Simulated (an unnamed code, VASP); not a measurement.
**Te2Mo in VASP and in the unnamed code**

```xyz
6
Lattice="3.4464 0.0000 0.0000 -1.7232 2.9847 0.0000 0.0000 0.0000 13.6883" Properties=species:S:1:pos:R:3 pbc="T T T"
Te    0.0000    1.9898    8.5005
Te    1.7232    0.9949    1.6563
Te    0.0000    1.9898   12.0321
Te    1.7232    0.9949    5.1879
Mo    0.0000    1.9898    3.4221
Mo    1.7232    0.9949   10.2663
```

Alike in both runs: task single point; functional r2SCAN; k mesh 9 × 9 × 2; occupations gaussian, width 0.05 eV; no spin polarisation.

|  | VASP | unnamed code |
| --- | --- | --- |
| version | VASP 6.6.1 | unnamed code |
| potentials or method | VASP PAW PBE potentials, release 64 (Te, Mo_sv) | scalar-relativistic, plane waves, PAW |
| plane-wave cutoff (eV) | 520 | 500 |
| valence electrons in the cell | 52 | 92 |

VASP gave:

```
gap on the k mesh at the Fermi level (eV)                     : 0.85
pressure (GPa)                                                : 10.1
traceless stress, the component that is largest in VASP (GPa) : 0.80
rms of the force components (eV/Å)                            : 0.423
```

Q: Estimate the unnamed code's values.

A: gap on the k mesh at the Fermi level (eV): 0.86; pressure (GPa): 9.9; traceless stress, the component that is largest in VASP (GPa): 0.72; rms of the force components (eV/Å): 0.408.

VASP's potentials were made for PBE, not for r2SCAN. Atom by atom the forces differ by 0.016 eV/Å (rms over components). The functional is the same, so the differences come from potentials, cutoffs and numerics. VASP's potentials hold 52 valence electrons a cell and the unnamed code's 92, so a difference there can come from the potentials and not from the codes.

Neither program's run includes spin-orbit coupling.

Run times:

|  | VASP | unnamed code |
| --- | --- | --- |
| wall time | not given | 57 s |
| run on | 1 core | 2 threads |
| processor | Intel Xeon 6975P-C (Granite Rapids) | Arm Neoverse N1 |
| launch command | `mpirun -np 1 vasp_std > vasp.out` | `dft run input.yaml --threads 2 --pin off --max-ram 4096MiB --backend cpu --events-out ev --progress --plain --runs-dir out` |

Each time is that of a single run on a shared host, so it is rough. A time includes anything else that the run computed. The unnamed code was a development build.
